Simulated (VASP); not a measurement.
# GaP (F-43m) in VASP: vibrations by perturbation theory with PBEsol

Aim: the vibrations by perturbation theory of GaP with PBEsol.

All numbers are computed with VASP 6.6.1; they aren't measurements. Logs are shortened: lines on timing, memory, paths and dates and some standing lists are left out, and cuts for length are marked.

## (1) The cell of the first run

Symmetry: F-43m, No. 216, cubic system. Conventional cell: a = 5.418 Å, b = 5.418 Å, c = 5.418 Å, α = 90.00°, β = 90.00°, γ = 90.00°. Within 3.1 Å of Ga (site symmetry -43m) lie 4 P at 2.35 Å. Within 3.1 Å of P (site symmetry -43m) lie 4 Ga at 2.35 Å.

## (2) Vibrations by perturbation theory, PBEsol

INCAR reads:

```
SYSTEM = GaP
PREC = Accurate
ENCUT = 520
EDIFF = 1E-8
ISMEAR = 0
SIGMA = 0.01
LREAL = .FALSE.
LASPH = .TRUE.
NELM = 80
ALGO = Normal
ISIF = 2
LWAVE = .FALSE.
LCHARG = .TRUE.
GGA = PS
NBANDS = 16
IBRION = 8
NSW = 1
LEPSILON = .TRUE.
```

KPOINTS reads:

```
Automatic mesh
0
G
  10 10 10
  0 0 0
```

POSCAR reads:

```
GaP
1.0
    0.0000000000      2.7088334952      2.7088334952
    2.7088334952      0.0000000000      2.7088334952
    2.7088334952      2.7088334952      0.0000000000
Ga P
1 1
Direct
    0.0000000000      0.0000000000      0.0000000000
    0.7500000000      0.7500000000      0.7500000000
```

Potentials or basis: VASP PAW PBE potentials, release 64 (Ga_d, P).

The run is started by

```console
cat potpaw_PBE.64/Ga_d/POTCAR potpaw_PBE.64/P/POTCAR > POTCAR
mpirun -np 1 vasp_std > vasp.out
```

OUTCAR:

```text
SYSTEM = GaP
   PREC = Accurate
   ENCUT = 520
   EDIFF = 1E-8
   ISMEAR = 0
   LREAL = .FALSE.
   LASPH = .TRUE.
   NELM = 80
   ISIF = 2
   GGA = PS
   IBRION = 8
   NSW = 1
   LEPSILON = .TRUE.

 ion  position               nearest neighbor table
   1  0.000  0.000  0.000-   2 2.35   2 2.35   2 2.35   2 2.35
   2  0.750  0.750  0.750-   1 2.35   1 2.35   1 2.35   1 2.35

  LATTYP: Found a face centered cubic cell.
 ALAT       =     5.4176669904

  Lattice vectors:

 A1 = (   0.0000000000,   2.7088334952,   2.7088334952)
 A2 = (   2.7088334952,   0.0000000000,   2.7088334952)
 A3 = (   2.7088334952,   2.7088334952,   0.0000000000)

Analysis of symmetry for initial positions (statically):
=====================================================================
 Subroutine PRICEL returns:
 Original cell was already a primitive cell.

 Routine SETGRP: Setting up the symmetry group for a
 face centered cubic supercell.

 Subroutine GETGRP returns: Found 24 space group operations
 (whereof 24 operations were pure point group operations)
 out of a pool of 48 trial point group operations.

The static configuration has the point symmetry T_d .

Analysis of symmetry for dynamics (positions and initial velocities):
=====================================================================
 Subroutine PRICEL returns:
 Original cell was already a primitive cell.

 Routine SETGRP: Setting up the symmetry group for a
 face centered cubic supercell.

 Subroutine GETGRP returns: Found 24 space group operations
 (whereof 24 operations were pure point group operations)
 out of a pool of 48 trial point group operations.

The dynamic configuration has the point symmetry T_d .

 Subroutine INISYM returns: Found 24 space group operations
 (whereof 24 operations are pure point group operations),
 and found     1 'primitive' translations

----------------------------------------------------------------------------------------

                                     Primitive cell

  volume of cell :      39.7536

  direct lattice vectors                    reciprocal lattice vectors
     0.000000000  2.708833495  2.708833495    -0.184581297  0.184581297  0.184581297
     2.708833495  0.000000000  2.708833495     0.184581297 -0.184581297  0.184581297
     2.708833495  2.708833495  0.000000000     0.184581297  0.184581297 -0.184581297

  length of vectors
     3.830869067  3.830869067  3.830869067     0.319704185  0.319704185  0.319704185

  position of ions in fractional coordinates (direct lattice)
     0.000000000  0.000000000  0.000000000
     0.750000000  0.750000000  0.750000000

  ion indices of the primitive-cell ions
   primitive index   ion index
                 1           1
                 2           2

----------------------------------------------------------------------------------------

 KPOINTS: Automatic mesh

Automatic generation of k-mesh.
 Grid dimensions read from file:
 generate k-points for:   10   10   10

 Generating k-lattice:

  Cartesian coordinates                     Fractional coordinates (reciprocal lattice)
    -0.018458130  0.018458130  0.018458130     0.100000000  0.000000000  0.000000000
     0.018458130 -0.018458130  0.018458130     0.000000000  0.100000000  0.000000000
     0.018458130  0.018458130 -0.018458130     0.000000000  0.000000000  0.100000000

  Length of vectors
     0.031970418  0.031970418  0.031970418

  Shift w.r.t. Gamma in fractional coordinates (k-lattice)
     0.000000000  0.000000000  0.000000000

 Subroutine IBZKPT returns following result:
 ===========================================

 Found     47 irreducible k-points:
[... 563 lines left out ...]
  energy-cutoff  :      520.00
  volume of cell :       39.75
      direct lattice vectors                 reciprocal lattice vectors
     0.000000000  2.708833495  2.708833495    -0.184581297  0.184581297  0.184581297
     2.708833495  0.000000000  2.708833495     0.184581297 -0.184581297  0.184581297
     2.708833495  2.708833495  0.000000000     0.184581297  0.184581297 -0.184581297

 POSITION                                       TOTAL-FORCE (eV/Angst)
 -----------------------------------------------------------------------------------
      0.00000      0.00000      0.00000         0.000000      0.000000      0.000000
      4.06325      4.06325      4.06325        -0.000000     -0.000000     -0.000000
 -----------------------------------------------------------------------------------
    total drift:                               -0.000000     -0.000000     -0.000000

  FREE ENERGIE OF THE ION-ELECTRON SYSTEM (eV)
  ---------------------------------------------------
  free  energy   TOTEN  =        -9.9220461579 eV

  energy  without entropy=       -9.9220461579  energy(sigma->0) =       -9.92204616

 HEAD OF MICROSCOPIC STATIC DIELECTRIC TENSOR (INDEPENDENT PARTICLE, excluding Hartree and local field effects)
 ------------------------------------------------------
          11.447075    -0.000000    -0.000000
           0.000000    11.447075     0.000000
          -0.000000     0.000000    11.447075
 ------------------------------------------------------

 Free energy of the ion-electron system (eV)
  ---------------------------------------------------
  ---------------------------------------------------
  free energy    TOTEN  =        -1.15109891 eV

  energy without entropy =       -1.15109891

------------------------ aborting loop because EDIFF is reached ----------------------------------------

--------------------------------------- Ionic step        2  -------------------------------------------

------------------------ aborting loop because EDIFF is reached ----------------------------------------

--------------------------------------- Ionic step        3  -------------------------------------------

------------------------ aborting loop because EDIFF is reached ----------------------------------------

 PIEZOELECTRIC TENSOR FIELD DIRECTION 3  (e Angst)
 -----------------------------------------------------------------------------
    -0.00051  1.94640  0.00000           (  0.00000  0.03612  0.00000)
     1.94640 -0.00051  0.00000           (  0.03612  0.00000  0.00000)
     0.00000  0.00000 -0.00120           (  0.00000  0.00000  0.00000)

 PIEZOELECTRIC TENSOR FIELD DIRECTION 3  (C/m^2)
 -----------------------------------------------------------------------------
    -0.00020  0.78445  0.00000
     0.78445 -0.00020  0.00000
     0.00000  0.00000 -0.00048

--------------------------------------- Ionic step        4  -------------------------------------------

------------------------ aborting loop because EDIFF is reached ----------------------------------------

[... ionic steps 5 to 6 ...]

--------------------------------------- Ionic step        7  -------------------------------------------

 Free energy of the ion-electron system (eV)
  ---------------------------------------------------
  ---------------------------------------------------
  free energy    TOTEN  =        -0.04742076 eV

  energy without entropy =       -0.04742076

------------------------ aborting loop because EDIFF is reached ----------------------------------------

 INTERNAL STRAIN TENSOR  FOR ION    2  DIRECTION 1   (eV/Angst):
 -----------------------------------------------------------------------------
    -0.00780  0.00000  0.00000
     0.00000  0.00537  7.74710
     0.00000  7.74710  0.00537

 MACROSCOPIC STATIC DIELECTRIC TENSOR (including local field effects in DFT)
 ------------------------------------------------------
          10.814596     0.000000    -0.000000
           0.000000    10.814596     0.000000
          -0.000000     0.000000    10.814596
 ------------------------------------------------------

 PIEZOELECTRIC TENSOR (including local field effects)  for field in x, y, z        (e  Angst)
          XX          YY          ZZ          XY          YZ          ZX
  --------------------------------------------------------------------------------
  x     0.00000     0.00000     0.00000     0.00000     1.95204     0.00000
  y    -0.00000     0.00000    -0.00000     0.00000     0.00000     1.95204
  z     0.00000     0.00000     0.00000     1.95204     0.00000     0.00000

 PIEZOELECTRIC TENSOR (including local field effects)  for field in x, y, z        (C/m^2)
          XX          YY          ZZ          XY          YZ          ZX
  --------------------------------------------------------------------------------
  x     0.00000     0.00000     0.00000     0.00000     0.78672     0.00000
  y    -0.00000     0.00000    -0.00000     0.00000     0.00000     0.78672
  z     0.00000     0.00000     0.00000     0.78672     0.00000     0.00000

 BORN EFFECTIVE CHARGES (including local field effects) (in |e|, cummulative output)
 ---------------------------------------------------------------------------------
 ion    1
    1     2.12733     0.00000     0.00000
    2     0.00000     2.12733    -0.00000
    3     0.00000     0.00000     2.12733
 ion    2
    1    -2.12733    -0.00000    -0.00000
    2    -0.00000    -2.12733     0.00000
    3     0.00000     0.00000    -2.12733

 INTERNAL STRAIN TENSOR FOR ION    2 for displacements in x,y,z  (eV/Angst):
          X           Y           Z          XY          YZ          ZX
  --------------------------------------------------------------------------------
  x     0.00000     0.00000     0.00000     0.00000     7.74710     0.00000
  y    -0.00000     0.00000    -0.00000     0.00000     0.00000     7.74710
  z     0.00000     0.00000     0.00000     7.74710     0.00000     0.00000

 SECOND DERIVATIVES (NOT SYMMETRIZED)
 ------------------------------------
               1X          1Y          1Z          2X          2Y          2Z
  1X   -10.290309    0.000000    0.000000   10.290309    0.000000    0.000000
  1Y     0.000000  -10.290309    0.000000    0.000000   10.290309    0.000000
  1Z     0.000000    0.000000  -10.290309    0.000000    0.000000   10.290309
  2X    10.251053    0.000000    0.000000  -10.251053    0.000000    0.000000
  2Y     0.000000   10.251053    0.000000    0.000000  -10.251053    0.000000
  2Z     0.000000    0.000000   10.251053    0.000000    0.000000  -10.251053

 Eigenvectors and eigenvalues of the dynamical matrix
 ----------------------------------------------------

   1 f  =   10.814647 THz    67.950432 2PiTHz  360.737801 cm-1    44.725767 meV
             X         Y         Z           dx          dy          dz
      0.000000  0.000000  0.000000     0.000000    0.555348    0.000000
      4.063250  4.063250  4.063250     0.000000   -0.831618    0.000000
[... 21 lines left out ...]
   6 f/i=    0.009545 THz     0.059973 2PiTHz    0.318385 cm-1     0.039475 meV
             X         Y         Z           dx          dy          dz
      0.000000  0.000000  0.000000     0.000000    0.000000    0.831618
      4.063250  4.063250  4.063250     0.000000    0.000000    0.555348

--------------------------------------------------------------------------------------------------------

 MACROSCOPIC STATIC DIELECTRIC TENSOR IONIC CONTRIBUTION
 ------------------------------------------------------
           2.005671     0.000000     0.000000
           0.000000     2.005671     0.000000
           0.000000     0.000000     2.005671
 ------------------------------------------------------

 ELASTIC MODULI CONTR FROM IONIC RELAXATION (kBar)
 Direction    XX          YY          ZZ          XY          YZ          ZX
 --------------------------------------------------------------------------------
 XX          -0.0000     -0.0000      0.0000     -0.0000      0.0000      0.0000
 YY          -0.0000     -0.0000     -0.0000     -0.0000     -0.0000      0.0000
 ZZ           0.0000     -0.0000     -0.0000      0.0000     -0.0000      0.0000
 XY          -0.0000     -0.0000      0.0000   -233.6283     -0.0000     -0.0000
 YZ           0.0000     -0.0000     -0.0000     -0.0000   -233.6283     -0.0000
 ZX           0.0000      0.0000      0.0000     -0.0000     -0.0000   -233.6283
 --------------------------------------------------------------------------------

 PIEZOELECTRIC TENSOR IONIC CONTR  for field in x, y, z        (C/m^2)
          XX          YY          ZZ          XY          YZ          ZX
  --------------------------------------------------------------------------------
  x     0.00000    -0.00000    -0.00000    -0.00000    -0.64412    -0.00000
  y     0.00000     0.00000     0.00000    -0.00000    -0.00000    -0.64412
  z    -0.00000    -0.00000     0.00000    -0.64412    -0.00000    -0.00000
```

It took 13 min on 1 thread of Intel Xeon Platinum 8259CL at 2.50GHz (Skylake/Cascade Lake), shared host; peak memory 0.38 GiB.

What came out:

* Electronic dielectric tensor (diagonal): 10.81
* Born charges (mean of the diagonal): Ga +2.13; P -2.13 e
* Highest phonon frequency at Γ, LO-TO splitting left out: 361 cm⁻¹

Phonon frequencies in cm⁻¹ (negative: imaginary):
```tsv
q point	frequencies
(0.000, 0.000, 0.000)	0 0 0 361 361 361
```

Electronic dielectric tensor:
```
10.81  0.00  0.00
 0.00 10.81  0.00
 0.00  0.00 10.81
```

Born effective charge tensors (e):
atom 1, Ga
```
2.13 0.00 0.00
0.00 2.13 0.00
0.00 0.00 2.13
```
atom 2, P
```
-2.13  0.00  0.00
 0.00 -2.13  0.00
 0.00  0.00 -2.13
```
